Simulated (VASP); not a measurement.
# Ni (Im-3m) in VASP: notebook

Ni is run at these levels: RPBE; tasks: single point.

Program: VASP 6.6.1. These are calculated values, not measurements. Logs are shortened: lines on timing, memory, paths and dates and some standing lists are left out, and cuts for length are marked.

### 1 The cell of the first run

It takes space group Im-3m (No. 229, cubic). Conventional cell: a = 2.705 Å, b = 2.705 Å, c = 2.705 Å, α = 90.00°, β = 90.00°, γ = 90.00°. Ni (site symmetry m-3m) has 14 Ni at 2.34 to 2.71 Å within 3.1 Å.

This isn't the form of Ni at room conditions, which is fcc.

### 2 Single point, RPBE (9.90 Å³/atom)

Contents of INCAR:

```
ALGO = Normal
EDIFF = 1E-6
ENCUT = 600
GGA = RP
GGA_COMPAT = F
ISIF = 2
ISMEAR = -1
LASPH = T
LCHARG = T
LELF = T
LREAL = F
LVHAR = T
LWAVE = F
NBANDS = 11
NELM = 120
PREC = Accurate
SIGMA = 0.1
```

Contents of KPOINTS:

```
k-points
0
Gamma
  18 18 18
```

Contents of POSCAR:

```
Ni
1.0
   -1.3525188158      1.3525188158      1.3525188158
    1.3525188158     -1.3525188158      1.3525188158
    1.3525188158      1.3525188158     -1.3525188158
Ni
1
Direct
    0.0000000000      0.0000000000      0.0000000000
```

Potentials or basis: VASP PAW PBE potentials, release 64 (Ni).

Run with:

```
cat potpaw_PBE.64/Ni/POTCAR > POTCAR
mpirun -np 1 vasp_std > vasp.out
```

OUTCAR:

```text
EDIFF = 1E-6
   ENCUT = 600
   GGA = RP
   ISIF = 2
   ISMEAR = -1
   LASPH = T
   LREAL = F
   NELM = 120
   PREC = Accurate

 ion  position               nearest neighbor table
   1  0.000  0.000  0.000-

  LATTYP: Found a body centered cubic cell.
 ALAT       =     2.7050376316

  Lattice vectors:

 A1 = (  -1.3525188158,   1.3525188158,   1.3525188158)
 A2 = (   1.3525188158,  -1.3525188158,   1.3525188158)
 A3 = (   1.3525188158,   1.3525188158,  -1.3525188158)

Analysis of symmetry for initial positions (statically):
=====================================================================
 Subroutine PRICEL returns:
 Original cell was already a primitive cell.

 Routine SETGRP: Setting up the symmetry group for a
 body centered cubic supercell.

 Subroutine GETGRP returns: Found 48 space group operations
 (whereof 48 operations were pure point group operations)
 out of a pool of 48 trial point group operations.

The static configuration has the point symmetry O_h .

Analysis of symmetry for dynamics (positions and initial velocities):
=====================================================================
 Subroutine PRICEL returns:
 Original cell was already a primitive cell.

 Routine SETGRP: Setting up the symmetry group for a
 body centered cubic supercell.

 Subroutine GETGRP returns: Found 48 space group operations
 (whereof 48 operations were pure point group operations)
 out of a pool of 48 trial point group operations.

The dynamic configuration has the point symmetry O_h .

 Subroutine INISYM returns: Found 48 space group operations
 (whereof 48 operations are pure point group operations),
 and found     1 'primitive' translations

----------------------------------------------------------------------------------------

                                     Primitive cell

  volume of cell :       9.8967

  direct lattice vectors                    reciprocal lattice vectors
    -1.352518816  1.352518816  1.352518816     0.000000000  0.369680624  0.369680624
     1.352518816 -1.352518816  1.352518816     0.369680624  0.000000000  0.369680624
     1.352518816  1.352518816 -1.352518816     0.369680624  0.369680624  0.000000000

  length of vectors
     2.342631307  2.342631307  2.342631307     0.522807352  0.522807352  0.522807352

  position of ions in fractional coordinates (direct lattice)
[... 79 lines left out ...]
   EDIFFG = 0.1E-04   stopping-criterion for IOM
   NSW    =      0    number of steps for IOM
   IBRION =     -1    ionic relax: 0-MD 1-quasi-New 2-CG
   NFREE  =      0    steps in history (QN), initial steepest desc. (CG)
   ISIF   =      2    stress and relaxation
   ISYM   =      2    0-nonsym 1-usesym 2-fastsym
   POTIM  = 0.5000    time-step for ionic-motion
   TEBEG  =    0.0;   TEEND  =   0.0 temperature during run
   PSTRESS=    0.0 pullay stress
   NELECT =      10.0000    total number of electrons
   NUPDOWN=      -1.0000    fix difference up-down
   EMIN   =  10.00;   EMAX   =-10.00  energy-range for DOS
   EFERMI =   0.00;   METHOD = LEGACY
   ISMEAR =    -1;   SIGMA  =   0.10  broadening in eV -4-tet -1-fermi 0-gaus
   EFERMI_NEDOS =   21; number of points for ismear=-14 and -15
   IALGO  =     38    algorithm
   IMIX   =      4    mixing-type and parameters
     AMIX     =   0.40;   BMIX     =  1.00
     AMIX_MAG =   1.60;   BMIX_MAG =  1.00
  volume/ion in A,a.u.               =       9.90        66.79
  Fermi-wavevector in a.u.,A,eV,Ry     =   1.642775  3.104395 36.718191  2.698711
  Thomas-Fermi vector in A             =   2.733021
   LORBIT       =      0    0 simple, 1 ext, 2 COOP (PROOUT), +10 PAW based schemes
   GGA     = RP    functional components
   LHFCALC =     F    Hartree Fock is set to
   AEXX    =    0.0000 exact exchange contribution
   IVDW    =     0    specifies the selected vdW correction
   LEPSILON=     F    determine dielectric tensor
   LRPA    =     F    only Hartree local field effects (RPA)
 non-spin polarized calculation
  energy-cutoff  :      600.00
  volume of cell :        9.90
 maximum number of plane-waves:       370
   NGX =  9   NGY =  9   NGZ =  9

 number of electron      10.0000002 magnetization

 Free energy of the ion-electron system (eV)
  ---------------------------------------------------
  ext. energy  EPLUGINS =         0.00000000
  ---------------------------------------------------
  free energy    TOTEN  =        -4.76070102 eV

  energy without entropy =       -4.70189094  energy(sigma->0) =       -4.73129598

 E-fermi :  10.7437     XC(G=0): -13.7001

 val. band max:       10.7356617159   @ k =  -0.4444   0.5000   0.3889
 cond. band min:      10.7476912217   @ k =  -0.3889   0.3889   0.1667
 fundamental gap:      0.0120295058
 Fermi energy:        10.7437065477

 k-point     1 :       0.0000    0.0000    0.0000
  band No.  band energies     occupation
      1       1.2385      2.00000
      2       8.5754      2.00000
      3       8.5754      2.00000
      4       8.5754      2.00000
      5      10.0782      1.99743
      6      10.0782      1.99743
      7      38.1515      0.00000
      8      38.1515      0.00000
      9      38.1515      0.00000
     10      43.7516      0.00000
     11      43.7516      0.00000
[... 309 lines left out ...]
 k-point    24 :       0.3889    0.1111    0.0000
  band No.  band energies     occupation
      1       6.0339      2.00000
      2       7.5506      2.00000
      3       9.1696      2.00000
      4      10.0006      1.99882
      5      10.5003      1.83881
      6      12.3987      0.00000
      7      19.1448      0.00000
      8      28.1409      0.00000
      9      31.7838      0.00000
     10      37.7979      0.00000
     11      43.0969      0.00000

 [... further k-points ...]

------------------------ aborting loop because EDIFF is reached ----------------------------------------

  FORCE on cell =-STRESS in cart. coord.  units (eV):
  Direction    XX          YY          ZZ          XY          YZ          ZX
  --------------------------------------------------------------------------------------
  -------------------------------------------------------------------------------------
  Total        1.8885408      1.8885408      1.8885408     -0.0000000      0.0000000      0.0000000
  in kB      305.7363094    305.7363094    305.7363094     -0.0000000      0.0000000      0.0000000
  external PRESSURE =     305.7363094 kB  Pullay stress =       0.0000000 kB

 VOLUME and BASIS-vectors are now :
 -----------------------------------------------------------------------------
  energy-cutoff  :      600.00
  volume of cell :        9.90
      direct lattice vectors                 reciprocal lattice vectors
    -1.352518816  1.352518816  1.352518816     0.000000000  0.369680624  0.369680624
     1.352518816 -1.352518816  1.352518816     0.369680624  0.000000000  0.369680624
     1.352518816  1.352518816 -1.352518816     0.369680624  0.369680624  0.000000000

 POSITION                                       TOTAL-FORCE (eV/Angst)
 -----------------------------------------------------------------------------------
      0.00000      0.00000      0.00000         0.000000     -0.000000      0.000000
 -----------------------------------------------------------------------------------
    total drift:                                0.000000     -0.000000     -0.000000

  FREE ENERGIE OF THE ION-ELECTRON SYSTEM (eV)
  ---------------------------------------------------
  free  energy   TOTEN  =        -4.7607010245 eV

  energy  without entropy=       -4.7018909384  energy(sigma->0) =       -4.73129598
```

stdout:

```text
POSCAR found type information on POSCAR Ni
 POSCAR found :  1 types and       1 ions
 scaLAPACK will be used
 -----------------------------------------------------------------------------
|                                                                             |
|                                                                             |
|     You enforced a specific xc type in the INCAR file but a different       |
|     I HOPE YOU KNOW WHAT YOU ARE DOING!                                     |
|                                                                             |
 -----------------------------------------------------------------------------

 LDA part: xc-table for (Slater+PW92), standard interpolation
 POSCAR, INCAR and KPOINTS ok, starting setup
 FFT: planning ... GRIDC
 FFT: planning ... GRID_SOFT
 FFT: planning ... GRID
 WAVECAR not read
 entering main loop
```

Run time: 18 s. Hardware: 1 thread of AMD EPYC 7R13 (Zen 3), shared host; peak memory 0.11 GiB.

Results:

- Free energy: -4.7607 eV
- Pressure: 30.6 GPa
- Band gap on the k mesh: zero (bands 5 and 6 overlap by 1.18 eV)

Levels at points of the mesh, in eV from the Fermi level:
| k point | band 3 | band 4 | band 5 | band 6 | band 7 | band 8 |
| --- | --- | --- | --- | --- | --- | --- |
| (0.00, 0.00, 0.00) | -2.17 | -2.17 | -0.67 | -0.67 | 27.41 | 27.41 |
| (0.50, 0.00, 0.00) | -0.71 | -0.48 | 0.18 | 0.45 | 7.48 | 19.98 |
| (0.50, 0.50, 0.50) | 0.19 | 0.19 | 0.19 | 10.49 | 10.49 | 10.49 |

Caveat: the cell stands under pressure; the PAW data sets were made with another functional, which shifts forces and pressure a little; the run has no spin polarisation.

### 3 Single point, RPBE (10.80 Å³/atom)

This run uses another cell than the first one, of 10.80 Å³/atom.

Contents of INCAR:

```
SYSTEM = Ni
PREC = Accurate
ENCUT = 600
EDIFF = 1E-6
ISMEAR = -1
SIGMA = 0.1
LREAL = .False.
LASPH = .True.
NELM = 120
ALGO = Normal
ISIF = 2
LWAVE = .False.
LCHARG = .True.
GGA = RP
LELF = .True.
LVHAR = .True.
NBANDS = 11
GGA_COMPAT = .False.
```

Contents of KPOINTS:

```
regular mesh
0
Gamma
  18 18 18
  0 0 0
```

Contents of POSCAR:

```
Ni
1.0
   -1.3923214136      1.3923214136      1.3923214136
    1.3923214136     -1.3923214136      1.3923214136
    1.3923214136      1.3923214136     -1.3923214136
Ni
1
Direct
    0.0000000000      0.0000000000      0.0000000000
```

Potentials or basis: VASP PAW PBE potentials, release 64 (Ni).

Run with:

```
cat potpaw_PBE.64/Ni/POTCAR > POTCAR
mpirun -np 1 vasp_std > vasp.out
```

Wall time 18 s (1 thread of AMD EPYC 7R13 (Zen 3), shared host); peak memory 0.11 GiB.

Results (log left out):

* Free energy: -4.8639 eV
* Pressure: 7.9 GPa
* Band gap on the k mesh: zero (bands 5 and 6 overlap by 1.02 eV)

Levels at points of the mesh, in eV from the Fermi level:
```csv
k point,band 1,band 2,band 3,band 4,band 5,band 6,band 7,band 8,band 9,band 10
"(0.00, 0.00, 0.00)",-8.88,-1.91,-1.91,-1.91,-0.59,-0.59,26.50,26.50,26.50,31.48
"(0.50, 0.00, 0.00)",-4.40,-2.87,-0.63,-0.43,0.31,0.39,6.79,19.20,20.33,24.01
"(0.50, 0.50, 0.50)",-4.00,-4.00,0.16,0.16,0.16,9.94,9.94,9.94,15.81,15.81
```

Caveat: the cell stands under pressure; the PAW data sets were made with another functional, which shifts forces and pressure a little; the run has no spin polarisation. Spin polarisation is off, so any magnetic state and its effect on volume and gap are missing.

(Continued in part 2 of 2.)
